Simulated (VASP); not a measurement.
# SiS3 (Fm-3m) in VASP: further runs, part 2 of 2

VASP 6.6.1.

## 5. Relaxation of cell and atoms, PBE

This run uses another cell than the first one, of 22.28 Å³/atom, 1.393 times its volume.

The input, INCAR:

```
  PREC = Accurate
  ENCUT = 500
  EDIFF = 1E-7
  ISMEAR = 0
  SIGMA = 0.1
  LREAL = False
  LASPH = True
  NELM = 120
  ALGO = Normal
  ISIF = 3
  LWAVE = False
  LCHARG = False
  GGA = PE
  IBRION = 2
  NSW = 90
  EDIFFG = -0.04
  GGA_COMPAT = False
  NELMIN = 4
```

The input, KPOINTS:

```
regular mesh
0
Gamma
  4 4 4
```

The input, POSCAR:

```
SiS3
1.0
    0.0000000000      3.5454724986      3.5454724986
    3.5454724986      0.0000000000      3.5454724986
    3.5454724986      3.5454724986      0.0000000000
Si S
1 3
Direct
    0.0000000000      0.0000000000      0.0000000000
    0.5000000000      0.5000000000      0.5000000000
    0.2500000000      0.2500000000      0.2500000000
    0.7500000000      0.7500000000      0.7500000000
```

Potentials or basis: VASP PAW PBE potentials, release 64 (Si, S).

Command:

```console
cat potpaw_PBE.64/Si/POTCAR potpaw_PBE.64/S/POTCAR > POTCAR
mpirun -np 1 vasp_std > vasp.out
```

OUTCAR:

```text
PREC = Accurate
   ENCUT = 500
   EDIFF = 1E-7
   ISMEAR = 0
   LREAL = False
   LASPH = True
   NELM = 120
   ISIF = 3
   GGA = PE
   IBRION = 2
   NSW = 90
   EDIFFG = -0.04
   NELMIN = 4

 ion  position               nearest neighbor table
   1  0.000  0.000  0.000-
   2  0.500  0.500  0.500-
   3  0.250  0.250  0.250-
   4  0.750  0.750  0.750-

  LATTYP: Found a face centered cubic cell.
 ALAT       =     7.0909449972

  Lattice vectors:

 A1 = (   0.0000000000,   3.5454724986,   3.5454724986)
 A2 = (   3.5454724986,   0.0000000000,   3.5454724986)
 A3 = (   3.5454724986,   3.5454724986,   0.0000000000)

Analysis of symmetry for initial positions (statically):
=====================================================================
 Subroutine PRICEL returns:
 Original cell was already a primitive cell.

 Routine SETGRP: Setting up the symmetry group for a
 face centered cubic supercell.

 Subroutine GETGRP returns: Found 48 space group operations
 (whereof 48 operations were pure point group operations)
 out of a pool of 48 trial point group operations.

The static configuration has the point symmetry O_h .

Analysis of symmetry for dynamics (positions and initial velocities):
=====================================================================
 Subroutine PRICEL returns:
 Original cell was already a primitive cell.

 Routine SETGRP: Setting up the symmetry group for a
 face centered cubic supercell.

 Subroutine GETGRP returns: Found 48 space group operations
 (whereof 48 operations were pure point group operations)
 out of a pool of 48 trial point group operations.

The dynamic configuration has the point symmetry O_h .

 Subroutine INISYM returns: Found 48 space group operations
 (whereof 48 operations are pure point group operations),
 and found     1 'primitive' translations

----------------------------------------------------------------------------------------

                                     Primitive cell

  volume of cell :      89.1358

  direct lattice vectors                    reciprocal lattice vectors
     0.000000000  3.545472499  3.545472499    -0.141024927  0.141024927  0.141024927
     3.545472499  0.000000000  3.545472499     0.141024927 -0.141024927  0.141024927
[... 89 lines left out ...]
   IALGO  =     38    algorithm
   IMIX   =      4    mixing-type and parameters
     AMIX     =   0.40;   BMIX     =  1.00
     AMIX_MAG =   1.60;   BMIX_MAG =  1.00
  volume/ion in A,a.u.               =      22.28       150.38
  Fermi-wavevector in a.u.,A,eV,Ry     =   1.026908  1.940575 14.347893  1.054540
  Thomas-Fermi vector in A             =   2.160826
   LORBIT       =      0    0 simple, 1 ext, 2 COOP (PROOUT), +10 PAW based schemes
   GGA     = PE    functional components
   LHFCALC =     F    Hartree Fock is set to
   AEXX    =    0.0000 exact exchange contribution
   IVDW    =     0    specifies the selected vdW correction
   LEPSILON=     F    determine dielectric tensor
   LRPA    =     F    only Hartree local field effects (RPA)
 conjugate gradient relaxation of ions
 non-spin polarized calculation
 Gauss-broadening in eV      SIGMA  =   0.10
  energy-cutoff  :      500.00
  volume of cell :       89.14
 maximum number of plane-waves:      2276
 NGX is ok and might be reduce to    40
   NGX = 19   NGY = 19   NGZ = 19

--------------------------------------- Ionic step        1  -------------------------------------------

 number of electron      22.0000001 magnetization

 Free energy of the ion-electron system (eV)
  ---------------------------------------------------
  ext. energy  EPLUGINS =         0.00000000
  ---------------------------------------------------
  free energy    TOTEN  =       -13.18488446 eV

  energy without entropy =      -13.15514632  energy(sigma->0) =      -13.17001539

 E-fermi :   3.7711     XC(G=0):  -9.5385

 val. band max:        3.7115458801   @ k =   0.5000   0.5000   0.0000
 cond. band min:       3.7769418394   @ k =   0.5000   0.2500   0.0000
 fundamental gap:      0.0653959593
 Fermi energy:         3.7711202799

 k-point     1 :       0.0000    0.0000    0.0000
  band No.  band energies     occupation
      1      -9.8909      2.00000
      2      -7.2497      2.00000
      3      -6.8300      2.00000
      4      -1.2859      2.00000
      5       1.1751      2.00000
      6       1.1751      2.00000
      7       1.1751      2.00000
      8       1.2007      2.00000
      9       1.2007      2.00000
     10       1.2007      2.00000
     11       2.5152      2.00000
     12       2.5152      2.00000
     13       2.5152      2.00000
     14       7.0844      0.00000
[... 238 lines left out ...]
--------------------------------------- Ionic step        4  -------------------------------------------

 number of electron      21.9999998 magnetization

 Free energy of the ion-electron system (eV)
  ---------------------------------------------------
  ext. energy  EPLUGINS =         0.00000000
  ---------------------------------------------------
  free energy    TOTEN  =       -14.44986799 eV

  energy without entropy =      -14.41100313  energy(sigma->0) =      -14.43043556

 E-fermi :   7.9049     XC(G=0): -11.0253

 val. band max:        7.8541267583   @ k =   0.5000   0.5000   0.0000
 cond. band min:       7.9112689504   @ k =  -0.2500   0.2500   0.0000
 fundamental gap:      0.0571421922
 Fermi energy:         7.9049249367

 k-point     1 :       0.0000    0.0000    0.0000
  band No.  band energies     occupation
      1      -8.4986      2.00000
      2      -3.5225      2.00000
      3      -2.5503      2.00000
      4       3.5417      2.00000
      5       3.5417      2.00000
      6       3.5417      2.00000
      7       3.8090      2.00000
      8       3.8090      2.00000
      9       3.8090      2.00000
     10       3.9147      2.00000
     11       5.6450      2.00000
     12       5.6450      2.00000
     13       5.6450      2.00000
     14      11.5577      0.00000
[... 156 lines left out ...]
  FREE ENERGIE OF THE ION-ELECTRON SYSTEM (eV)
  ---------------------------------------------------
  free  energy   TOTEN  =       -14.4498679934 eV

  energy  without entropy=      -14.4110031279  energy(sigma->0) =      -14.43043556

 reached required accuracy - stopping structural energy minimisation
```

Run time: 41 s. Hardware: 1 thread of Intel Xeon 6975P-C (Granite Rapids), shared host; peak memory 0.22 GiB.

Results:

* Free energy: -14.4499 eV
* Relaxed volume: 15.97 Å³/atom
* Relaxed cell: a = 4.487 Å, b = 4.487 Å, c = 4.487 Å, α = 60.00°, β = 60.00°, γ = 60.00°
* Space group after relaxing (to 0.05 Å): Fm-3m (No. 225)
* Energy gained by relaxing: 316.2 meV/atom
* Ionic steps: 4
* Pressure after relaxing: 0.1 GPa
* Band gap on the k mesh: zero (band 11 reaches 8.12 eV, above the bottom of band 12 at 5.64 eV)

The path:
```csv
step,energy change (eV),largest force (eV/Å),pressure (GPa),volume (Å³)
1,0.0000,0.0000,-12.32,89.14
2,-1.1918,0.0000,-4.46,68.81
3,-1.2640,0.0000,-0.61,64.49
4,-1.2650,0.0000,0.10,63.87
```

Final structure:
```
Si S
1.0
     0.00000    3.17258    3.17258
     3.17258    0.00000    3.17258
     3.17258    3.17258    0.00000
Si S
1 3
Cartesian
  3.1726 3.1726 6.3452
  3.1726 3.1726 3.1726
  1.5863 1.5863 1.5863
  4.7589 4.7589 4.7589
```

Caveat: the k points lie up to 0.43 Å⁻¹ apart in the final cell; the volume moved by over 15 % at a fixed basis, so the end points are rough.

## 6. Relaxation of cell and atoms, PBE

The input, INCAR:

```
ALGO = Normal
EDIFF = 1E-7
EDIFFG = -0.04
ENCUT = 500
GGA = PE
GGA_COMPAT = F
IBRION = 2
ISIF = 3
ISMEAR = 0
LASPH = T
LCHARG = F
LREAL = F
LWAVE = F
NELM = 120
NELMIN = 4
NSW = 90
PREC = Accurate
SIGMA = 0.1
```

The input, KPOINTS:

```
k-points
0
Gamma
  6 6 6
```

The input, POSCAR:

```
SiS3
1.0
    0.0000000000      3.1749014538      3.1749014538
    3.1749014538      0.0000000000      3.1749014538
    3.1749014538      3.1749014538      0.0000000000
Si S
1 3
Direct
    0.0000000000      0.0000000000      0.0000000000
    0.5000000000      0.5000000000      0.5000000000
    0.2500000000      0.2500000000      0.2500000000
    0.7500000000      0.7500000000      0.7500000000
```

Potentials or basis: VASP PAW PBE potentials, release 64 (Si, S).

Command:

```console
cat potpaw_PBE.64/Si/POTCAR potpaw_PBE.64/S/POTCAR > POTCAR
mpirun -np 1 vasp_std > vasp.out
```

OUTCAR:

```text
EDIFF = 1E-7
   EDIFFG = -0.04
   ENCUT = 500
   GGA = PE
   IBRION = 2
   ISIF = 3
   ISMEAR = 0
   LASPH = T
   LREAL = F
   NELM = 120
   NELMIN = 4
   NSW = 90
   PREC = Accurate

 ion  position               nearest neighbor table
   1  0.000  0.000  0.000-   4 2.75   4 2.75   4 2.75   3 2.75   4 2.75   3 2.75   3 2.75   3 2.75

   2  0.500  0.500  0.500-   3 2.75   3 2.75   3 2.75   3 2.75   4 2.75   4 2.75   4 2.75   4 2.75

[... 531 lines left out ...]
  --------------------------------------------------------------------------------------
  -------------------------------------------------------------------------------------
  Total        0.0636951      0.0636951      0.0636951     -0.0000000     -0.0000000     -0.0000000
  in kB        1.6470835      1.6470835      1.6470835     -0.0000000     -0.0000000     -0.0000000
  external PRESSURE =       1.6470835 kB  Pullay stress =       0.0000000 kB

 VOLUME and BASIS-vectors are now :
 -----------------------------------------------------------------------------
  energy-cutoff  :      500.00
  volume of cell :       61.96
      direct lattice vectors                 reciprocal lattice vectors
     0.000000000  3.140679473  3.140679473    -0.159201219  0.159201219  0.159201219
     3.140679473  0.000000000  3.140679473     0.159201219 -0.159201219  0.159201219
     3.140679473  3.140679473  0.000000000     0.159201219  0.159201219 -0.159201219

 POSITION                                       TOTAL-FORCE (eV/Angst)
 -----------------------------------------------------------------------------------
      3.14068      6.28136      3.14068        -0.000000      0.000000     -0.000000
      3.14068      3.14068      3.14068        -0.000000      0.000000     -0.000000
      1.57034      1.57034      1.57034         0.000000      0.000000      0.000000
      4.71102      4.71102      4.71102        -0.000000     -0.000000     -0.000000
 -----------------------------------------------------------------------------------
    total drift:                                0.000000      0.000000      0.000000

  FREE ENERGIE OF THE ION-ELECTRON SYSTEM (eV)
  ---------------------------------------------------
  free  energy   TOTEN  =       -14.6296738573 eV

  energy  without entropy=      -14.6177071714  energy(sigma->0) =      -14.62369051

 reached required accuracy - stopping structural energy minimisation
```

CONTCAR:

```text
SiS3
   1.00000000000000
     0.0000000000000000    3.1406794727414065    3.1406794727414065
     3.1406794727414065    0.0000000000000000    3.1406794727414065
     3.1406794727414065    3.1406794727414065    0.0000000000000000
  Si              S
     1     3
Direct
     1.0000000000000000    0.0000000000000000    1.0000000000000000
     0.5000000000000000    0.5000000000000000    0.5000000000000000
     0.2500000000000000    0.2500000000000000    0.2500000000000000
     0.7500000000000000    0.7500000000000000    0.7500000000000000

  0.00000000E+00  0.00000000E+00  0.00000000E+00
  0.00000000E+00  0.00000000E+00  0.00000000E+00
  0.00000000E+00  0.00000000E+00  0.00000000E+00
  0.00000000E+00  0.00000000E+00  0.00000000E+00
```

Wall time 18 s (1 thread of Intel Xeon 6975P-C (Granite Rapids), shared host); peak memory 0.2 GiB.

Results:

```
Free energy                            : -14.6297 eV
Relaxed volume                         : 15.49 Å³/atom
Relaxed cell                           : a = 4.442 Å, b = 4.442 Å, c = 4.442 Å, α = 60.00°, β = 60.00°, γ = 60.00°
Space group after relaxing (to 0.05 Å) : Fm-3m (No. 225)
Energy gained by relaxing              : 3.4 meV/atom
Ionic steps                            : 2
Pressure after relaxing                : 0.2 GPa
Band gap on the k mesh                 : zero (band 11 reaches 8.91 eV, above the bottom of band 12 at 5.95 eV)
```

The path:
```csv
step,energy change (eV),largest force (eV/Å),pressure (GPa),volume (Å³)
1,0.0000,0.0000,-2.24,64.01
2,-0.0137,0.0000,0.16,61.96
```

Final structure:
```
Si S
1.0
     0.00000    3.14068    3.14068
     3.14068    0.00000    3.14068
     3.14068    3.14068    0.00000
Si S
1 3
Direct
  0.00000 0.00000 0.00000
  0.50000 0.50000 0.50000
  0.25000 0.25000 0.25000
  0.75000 0.75000 0.75000
```

Levels at points of the mesh, in eV from the Fermi level:
| k point | band 7 | band 8 | band 9 | band 10 | band 11 | band 12 | band 13 | band 14 | band 15 |
| --- | --- | --- | --- | --- | --- | --- | --- | --- | --- |
| (0.00, 0.00, 0.00) | -4.20 | -4.20 | -4.20 | -3.89 | -2.36 | -2.36 | -2.36 | 3.51 | 3.51 |
| (0.50, 0.00, 0.00) | -4.55 | -4.55 | -2.20 | -1.54 | 0.20 | 0.20 | 1.72 | 2.55 | 2.55 |
| (0.50, 0.50, 0.00) | -1.59 | -0.98 | -0.98 | -0.09 | -0.03 | 0.22 | 0.22 | 3.42 | 4.66 |

## 7. Single point, PBE

This run uses another cell than the first one, of 15.49 Å³/atom, 0.968 times its volume.

The input, INCAR:

```
SYSTEM = SiS3
PREC     = Accurate       ! precision mode
ENCUT    = 500            ! plane-wave cutoff, eV
EDIFF    = 1E-6           ! SCF threshold, eV
ISMEAR   = 0              ! smearing method
SIGMA    = 0.1            ! smearing width, eV
LREAL    = .FALSE.        ! projectors in reciprocal space
LASPH    = .TRUE.         ! aspherical terms in the spheres
NELM     = 120            ! most SCF steps
ALGO     = Normal         ! electronic algorithm
ISIF     = 2              ! what is computed and relaxed
LWAVE    = .FALSE.        ! write WAVECAR
LCHARG   = .FALSE.        ! write CHGCAR
GGA      = PE             ! functional
NBANDS   = 19             ! bands
GGA_COMPAT= .FALSE.
```

The input, KPOINTS:

```
Automatic mesh
0
G
  12 12 12
  0 0 0
```

The input, POSCAR:

```
SiS3
1.0
    0.0000000000      3.1406303527      3.1406303527
    3.1406303527      0.0000000000      3.1406303527
    3.1406303527      3.1406303527      0.0000000000
Si S
1 3
Direct
    0.0000000000      0.0000000000      0.0000000000
    0.5000000000      0.5000000000      0.5000000000
    0.2500000000      0.2500000000      0.2500000000
    0.7500000000      0.7500000000      0.7500000000
```

Potentials or basis: VASP PAW PBE potentials, release 64 (Si, S).

Command:

```console
cat potpaw_PBE.64/Si/POTCAR potpaw_PBE.64/S/POTCAR > POTCAR
mpirun -np 1 vasp_std > vasp.out
```

OUTCAR:

```text
SYSTEM = SiS3
   PREC = Accurate
   ENCUT = 500
   EDIFF = 1E-6
   ISMEAR = 0
   LREAL = .FALSE.
   LASPH = .TRUE.
   NELM = 120
   ISIF = 2
   GGA = PE

 ion  position               nearest neighbor table
   1  0.000  0.000  0.000-   4 2.72   4 2.72   4 2.72   3 2.72   4 2.72   3 2.72   3 2.72   3 2.72

   2  0.500  0.500  0.500-   3 2.72   3 2.72   3 2.72   3 2.72   4 2.72   4 2.72   4 2.72   4 2.72

   3  0.250  0.250  0.250-   1 2.72   1 2.72   1 2.72   1 2.72   2 2.72   2 2.72   2 2.72   2 2.72

   4  0.750  0.750  0.750-   2 2.72   2 2.72   2 2.72   1 2.72   2 2.72   1 2.72   1 2.72   1 2.72

  LATTYP: Found a face centered cubic cell.
 ALAT       =     6.2812607054

  Lattice vectors:

 A1 = (   0.0000000000,   3.1406303527,   3.1406303527)
 A2 = (   3.1406303527,   0.0000000000,   3.1406303527)
 A3 = (   3.1406303527,   3.1406303527,   0.0000000000)

Analysis of symmetry for initial positions (statically):
=====================================================================
 Subroutine PRICEL returns:
 Original cell was already a primitive cell.

 Routine SETGRP: Setting up the symmetry group for a
 face centered cubic supercell.

 Subroutine GETGRP returns: Found 48 space group operations
[... 165 lines left out ...]
  free energy    TOTEN  =       -14.64447506 eV

  energy without entropy =      -14.63695288  energy(sigma->0) =      -14.64071397

 E-fermi :   8.2784     XC(G=0): -11.1678

 val. band max:        8.2555787420   @ k =   0.5000   0.5000   0.0000
 cond. band min:       8.3091967697   @ k =   0.2500   0.2500   0.0000
 fundamental gap:      0.0536180278
 Fermi energy:         8.2784142504

 k-point     1 :       0.0000    0.0000    0.0000
  band No.  band energies     occupation
      1      -8.3509      2.00000
      2      -3.1719      2.00000
      3      -1.9952      2.00000
      4       3.7588      2.00000
      5       3.7588      2.00000
      6       3.7588      2.00000
[... 505 lines left out ...]
      6       3.0020      2.00000
[... 11 lines left out ...]
     18      17.9061      0.00000
     19      17.9526      0.00000

 [... further k-points ...]
[... 5 lines left out ...]
  --------------------------------------------------------------------------------------
  -------------------------------------------------------------------------------------
  Total       -0.0579733     -0.0579733     -0.0579733      0.0000000     -0.0000000     -0.0000000
  in kB       -1.4991952     -1.4991952     -1.4991952      0.0000000     -0.0000000     -0.0000000
  external PRESSURE =      -1.4991952 kB  Pullay stress =       0.0000000 kB

 VOLUME and BASIS-vectors are now :
 -----------------------------------------------------------------------------
  energy-cutoff  :      500.00
  volume of cell :       61.96
      direct lattice vectors                 reciprocal lattice vectors
     0.000000000  3.140630353  3.140630353    -0.159203709  0.159203709  0.159203709
     3.140630353  0.000000000  3.140630353     0.159203709 -0.159203709  0.159203709
     3.140630353  3.140630353  0.000000000     0.159203709  0.159203709 -0.159203709

 POSITION                                       TOTAL-FORCE (eV/Angst)
 -----------------------------------------------------------------------------------
      0.00000      0.00000      0.00000        -0.000000     -0.000000      0.000000
      3.14063      3.14063      3.14063        -0.000000     -0.000000      0.000000
      1.57032      1.57032      1.57032         0.000000     -0.000000     -0.000000
      4.71095      4.71095      4.71095         0.000000      0.000000      0.000000
 -----------------------------------------------------------------------------------
    total drift:                               -0.000000     -0.000000      0.000000

  FREE ENERGIE OF THE ION-ELECTRON SYSTEM (eV)
  ---------------------------------------------------
  free  energy   TOTEN  =       -14.6444750602 eV

  energy  without entropy=      -14.6369528808  energy(sigma->0) =      -14.64071397
```

It took 26 s on 1 thread of Intel Xeon 6975P-C (Granite Rapids), shared host; peak memory 0.21 GiB.

What came out:

- Free energy: -14.6445 eV
- Pressure: -0.1 GPa
- Band gap on the k mesh: zero (band 11 reaches 8.93 eV, above the bottom of band 12 at 5.93 eV)

Levels at points of the mesh, in eV from the Fermi level:
```tsv
k point	band 9	band 10	band 11	band 12	band 13	band 14
(0.00, 0.00, 0.00)	-4.12	-3.87	-2.35	-2.35	-2.35	3.55
(0.50, 0.00, 0.00)	-2.18	-1.46	0.25	0.25	1.76	2.57
(0.50, 0.50, 0.00)	-0.97	-0.07	-0.02	0.29	0.29	3.45
```

## 8. The runs side by side

```csv
task,cell,k mesh,gap on the mesh (eV),pressure (GPa),relaxed volume (Å³/atom)
single point,"a = 4.490 Å, angles 60.0°, 4 atoms",4 × 4 × 4,none,-0.1,-
single point,"a = 5.014 Å, angles 60.0°, 4 atoms",4 × 4 × 4,none,-12.3,-
single point,"a = 4.447 Å, angles 60.0°, 4 atoms",6 × 6 × 6,none,-0.1,-
relaxation of cell and atoms,"relaxed from a = 5.014 Å, angles 60.0°, 4 atoms",4 × 4 × 4,none,0.1,15.97
relaxation of cell and atoms,"relaxed from a = 4.490 Å, angles 60.0°, 4 atoms",6 × 6 × 6,none,0.2,15.49
single point,"a = 4.442 Å, angles 60.0°, 4 atoms",12 × 12 × 12,none,-0.1,-
```

Alike in all rows: level PBE; potentials or basis VASP PAW PBE potentials, release 64 (Si, S); no spin polarisation; cutoff (eV) 500; smearing gaussian 0.1 eV.

Caveats: some runs use coarse meshes; the volume moved by over 15 % at a fixed basis, so the end points are rough (some runs).

Absolute energies hang on the potentials; compare differences alone.
